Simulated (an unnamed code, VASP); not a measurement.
## Two plane-wave programs on GaN

File INCAR:

```
PREC     = Accurate       # precision mode
ENCUT    = 600            # plane-wave cutoff, eV
EDIFF    = 1E-6           # SCF threshold, eV
ISMEAR   = -1             # smearing method
SIGMA    = 0.01           # smearing width, eV
LREAL    = False          # projectors in reciprocal space
LASPH    = True           # aspherical terms in the spheres
NELM     = 120            # most SCF steps
ALGO     = Normal         # electronic algorithm
ISIF     = 2              # what is computed and relaxed
LWAVE    = False          # write WAVECAR
LCHARG   = False          # write CHGCAR
GGA      = PE             # functional
NBANDS   = 86             # bands
GGA_COMPAT= False
```

The input KPOINTS:

```
regular mesh
0
Gamma
  2 2 3
```

Contents of POSCAR:

```
GaN
1.0
    6.4372426901      0.0000000000      0.0000000000
   -3.2186213451      5.5748157000      0.0000000000
    0.0000000000      0.0000000000      5.2435339933
Ga N
8 8
Direct
    0.3333333333      0.1666666667      0.4991368700
    0.1666666667      0.3333333333      0.9991368700
    0.3333333333      0.6666666667      0.4991368700
    0.1666666667      0.8333333333      0.9991368700
    0.8333333333      0.1666666667      0.4991368700
    0.6666666667      0.3333333333      0.9991368700
    0.8333333333      0.6666666667      0.4991368700
    0.6666666667      0.8333333333      0.9991368700
    0.3333333333      0.1666666667      0.8758631300
    0.1666666667      0.3333333333      0.3758631300
    0.3333333333      0.6666666667      0.8758631300
    0.1666666667      0.8333333333      0.3758631300
    0.8333333333      0.1666666667      0.8758631300
    0.6666666667      0.3333333333      0.3758631300
    0.8333333333      0.6666666667      0.8758631300
    0.6666666667      0.8333333333      0.3758631300
```

Input for the unnamed code:

```yaml
crystal:
  lattice:
    - [6.437242690058, -3.35811049229e-11, 0.0]
    - [-3.218621345058, 5.574815699966, 0.0]
    - [0.0, 0.0, 5.243533993333]
  atoms:
    - { symbol: Ga, position: [0.3333333333333, 0.1666666666667, 0.49913687] }
    - { symbol: Ga, position: [0.1666666666667, 0.3333333333333, 0.99913687] }
    - { symbol: "N", position: [0.3333333333333, 0.1666666666667, 0.87586313] }
    - { symbol: "N", position: [0.1666666666667, 0.3333333333333, 0.37586313] }
    - { symbol: Ga, position: [0.3333333333333, 0.6666666666667, 0.49913687] }
    - { symbol: Ga, position: [0.1666666666667, 0.8333333333333, 0.99913687] }
    - { symbol: "N", position: [0.3333333333333, 0.6666666666667, 0.87586313] }
    - { symbol: "N", position: [0.1666666666667, 0.8333333333333, 0.37586313] }
    - { symbol: Ga, position: [0.8333333333333, 0.1666666666667, 0.49913687] }
    - { symbol: Ga, position: [0.6666666666667, 0.3333333333333, 0.99913687] }
    - { symbol: "N", position: [0.8333333333333, 0.1666666666667, 0.87586313] }
    - { symbol: "N", position: [0.6666666666667, 0.3333333333333, 0.37586313] }
    - { symbol: Ga, position: [0.8333333333333, 0.6666666666667, 0.49913687] }
    - { symbol: Ga, position: [0.6666666666667, 0.8333333333333, 0.99913687] }
    - { symbol: "N", position: [0.8333333333333, 0.6666666666667, 0.87586313] }
    - { symbol: "N", position: [0.6666666666667, 0.8333333333333, 0.37586313] }
basis:
  ecutwfc: 420.0
  ecutrho_ratio: 4
  xc_grid: 2
  fft_grid_basis: typed
  precision: f64
kpoints:
  mp_grid: { grid: [2, 2, 3] }
hamiltonian:
  pseudopotentials: { kind: paw, paw: { folder: soft_1 } }
scf:
  max_iter: 60
  self_checks: high
  occupations: { method: fermi_dirac, width: 0.01 }
output:
  forces: true
checkpoint:
  write: "../host.point.run"
  compress: false
  write_wavefunctions: true
  write_every: 100000
```

Alike in both runs: task single point; functional PBE; k mesh 2 × 2 × 3; occupations fermi-dirac, width 0.01 eV; no spin polarisation.

```csv
,VASP,unnamed code
version,VASP 6.6.1,unnamed code
potentials or method,"VASP PAW PBE potentials, release 64 (Ga_d, N)",plane-wave PAW DFT
plane-wave cutoff (eV),600,420
valence electrons in the cell,144,144
```

|  | VASP | unnamed code | unnamed code less VASP |
| --- | --- | --- | --- |
| gap on the k mesh at the Fermi level (eV) | 1.70 | 1.70 | -0.004 |

The k mesh is coarse, so the values compare programs but aren't converged.

Time and hardware:

|  | unnamed code | VASP |
| --- | --- | --- |
| wall time | 3.3 s | not given |
| run on | 4 threads | 1 core |
| processor | AMD EPYC 7R13 (Zen 3) | Intel Xeon 8259CL |
| GPUs | 1 NVIDIA H100 GPU | none |
| launch command | not recorded | `mpirun -np 1 vasp_std > vasp.out` |

Each run was timed once on a host shared with other jobs, which can slow it. A run may also have computed things that aren't shown. The unnamed code was a development build. These times show the scale of the cost.
